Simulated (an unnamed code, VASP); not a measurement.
One calculation of InSe, two programs

INCAR

```
ALGO     = Normal         # electronic algorithm
DIPOL    = 0.5 0.5 0.412
EDIFF    = 1E-6           # SCF threshold, eV
ENCUT    = 520            # plane-wave cutoff, eV
GGA      = PE             # functional
IDIPOL   = 3            
ISIF     = 2              # what is computed and relaxed
ISMEAR   = 0              # smearing method
IVDW     = 12             # dispersion correction
LASPH    = True           # aspherical terms in the spheres
LCHARG   = True           # write CHGCAR
LDIPOL   = True         
LELF     = True           # ELF
LREAL    = False          # projectors in reciprocal space
LVACPOTAV= True         
LVHAR    = True         
LWAVE    = False          # write WAVECAR
NBANDS   = 48             # bands
NELM     = 100            # most SCF steps
PREC     = Accurate       # precision mode
SIGMA    = 0.05           # smearing width, eV
```

File KPOINTS:

```
k-points
0
Gamma
  9 9 1
```

POSCAR

```
InSe
1.0
    4.0266104108      0.0000000000      0.0000000000
   -2.0133052054      3.4871469069      0.0000000000
    0.0000000000      0.0000000000     28.2707105452
Se In
4 4
Direct
    0.0000000000      0.0000000000      0.1591753413
    0.0000000000      0.0000000000      0.3496677332
    0.2222222222      0.8888888889      0.4738244994
    0.2222222222      0.8888888889      0.6643168913
    0.6666666667      0.3333333333      0.2049979888
    0.6666666667      0.3333333333      0.3038451603
   -0.4444444444      0.5555555556      0.5196471469
   -0.4444444444      0.5555555556      0.6184943184
```

Input for the unnamed code:

```yaml
crystal:
  lattice:
    - [4.026610364, 0.0, 0.0]
    - [-2.013305182, 3.4871468663, 0.0]
    - [0.0, 0.0, 28.2707108021]
  atoms:
    - { symbol: Se, position: [0.0, 0.0, 0.1591753399] }
    - { symbol: In, position: [0.6666666667, 0.3333333333, 0.2049979895] }
    - { symbol: In, position: [0.6666666667, 0.3333333333, 0.3038451603] }
    - { symbol: Se, position: [0.0, 0.0, 0.3496677346] }
    - { symbol: Se, position: [0.2222222222, 0.8888888889, 0.4738244997] }
    - { symbol: In, position: [-0.4444444444, 0.5555555556, 0.5196471493] }
    - { symbol: In, position: [-0.4444444444, 0.5555555556, 0.6184943201] }
    - { symbol: Se, position: [0.2222222222, 0.8888888889, 0.6643168944] }
basis:
  ecutwfc: 420
kpoints:
  mp_grid: { grid: [9, 9, 1] }
hamiltonian:
  xc: pbe
  pseudopotentials: { kind: paw, paw: { folder: soft_1 } }
  dispersion: d3bj
scf:
  occupations: { method: gaussian, width: 0.05 }
output:
  forces: true
  eigenvalues: true
efield:
  axis: 3
  dipole_correction: true
  ramp_width: 0.04
```

Alike in both runs: task single point; functional PBE; dispersion D3(BJ); k mesh 9 × 9 × 1; occupations gaussian, width 0.05 eV; no spin polarisation.

|  | VASP | unnamed code |
| --- | --- | --- |
| version | VASP 6.6.1 | unnamed code |
| potentials or method | VASP PAW PBE potentials, release 64 (Se, In_d) | scalar-relativistic, plane waves, PAW |
| plane-wave cutoff (eV) | 520 | 420 |
| valence electrons in the cell | 76 | 116 |

|  | VASP | unnamed code | unnamed code less VASP |
| --- | --- | --- | --- |
| gap on the k mesh at the Fermi level (eV) | 1.17 | 1.18 | +0.010 |
| least direct gap on the mesh (eV) | 1.21 | 1.22 | +0.009 |
| rms of the force components (eV/Å) | 0.017 | 0.015 | -0.0016 |

VASP's potentials hold 76 valence electrons a cell and the unnamed code's 116, so a difference there can come from the potentials and not from the codes.

Cost of the runs:

|  | unnamed code | VASP |
| --- | --- | --- |
| wall time | 44 s | not given |
| run on | 4 threads | 1 core |
| processor | Arm Neoverse V1 | Intel Xeon Platinum 8275CL (Skylake/Cascade Lake) |
| launch command | `dft run input.yaml --threads 4 --pin off --max-ram 12288MiB --backend cpu --events-out ev --progress --plain --runs-dir out` | `mpirun -np 1 vasp_std > vasp.out` |

Each time is that of a single run on a shared host, so it is rough. A time includes anything else that the run computed. The unnamed code was a development build.
